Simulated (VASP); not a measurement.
Write the native input for VASP 6.6.1 that does the following.

```yaml
Task: single point
Functional: r2SCAN
Potentials_or_basis: VASP PAW PBE potentials, release 64 (Ru_pv)
Cutoff: 520 eV
k_mesh: 18 × 18 × 10
Occupations: gaussian, width 0.1 eV
Spin: no spin polarisation
Dipole_correction: no
Further_INCAR_settings: ALGO = Normal; EDIFF = 1e-07; NBANDS = 21
```

The system is Ru.

```xyz
2
Lattice="2.6448 0.0000 0.0000 -1.3224 2.2904 0.0000 0.0000 0.0000 4.1865" Properties=species:S:1:pos:R:3 pbc="T T T"
Ru    0.0000    1.5270    1.0466
Ru    1.3224    0.7635    3.1399
```

One way to write it, as run:

POSCAR

```
Ru
1.0
    2.6447715792      0.0000000000      0.0000000000
   -1.3223857896      2.2904393748      0.0000000000
    0.0000000000      0.0000000000      4.1865037771
Ru
2
Direct
    0.3333333333      0.6666666667      0.2500000000
    0.6666666667      0.3333333333      0.7500000000
```

INCAR.step1

```
SYSTEM = Ru
ALGO = Normal ; EDIFF = 1E-4
ENCUT = 520 ; GGA = PE
ISMEAR = 0 ; LASPH = .True.
LCHARG = .False. ; LREAL = .False.
LWAVE = .True. ; NBANDS = 21
NELM = 100 ; PREC = Accurate
SIGMA = 0.1
```

INCAR.step2

```
SYSTEM = Ru
ALGO = Normal ; EDIFF = 1E-7
ENCUT = 520 ; ISIF = 2
ISMEAR = 0 ; ISTART = 1
LASPH = .True. ; LCHARG = .False.
LMIXTAU = .True. ; LREAL = .False.
LWAVE = .False. ; METAGGA = R2SCAN
NBANDS = 21 ; NELM = 100
PREC = Accurate ; SIGMA = 0.1
```

KPOINTS

```
k-points
0
Gamma
  18 18 10
  0 0 0
```

Potentials or basis: VASP PAW PBE potentials, release 64 (Ru_pv).

Launch:

```bash
$ cat potpaw_PBE.64/Ru_pv/POTCAR > POTCAR
$ cp INCAR.step1 INCAR
$ mpirun -np 1 vasp_std > vasp.out
$ cp INCAR.step2 INCAR
$ mpirun -np 1 vasp_std > vasp.out
```

It gave:

```json
{"Pressure": "26.3 GPa", "Band gap on the k mesh": "zero (bands 14 and 15 overlap by 3.61 eV)"}
```

Caveat: the cell stands under pressure; the PAW data sets were made with another functional, which shifts forces and pressure a little.

Run time: 16 min on 1 thread of AMD EPYC 7R13, with other jobs on the host, peak memory 0.18 GiB.
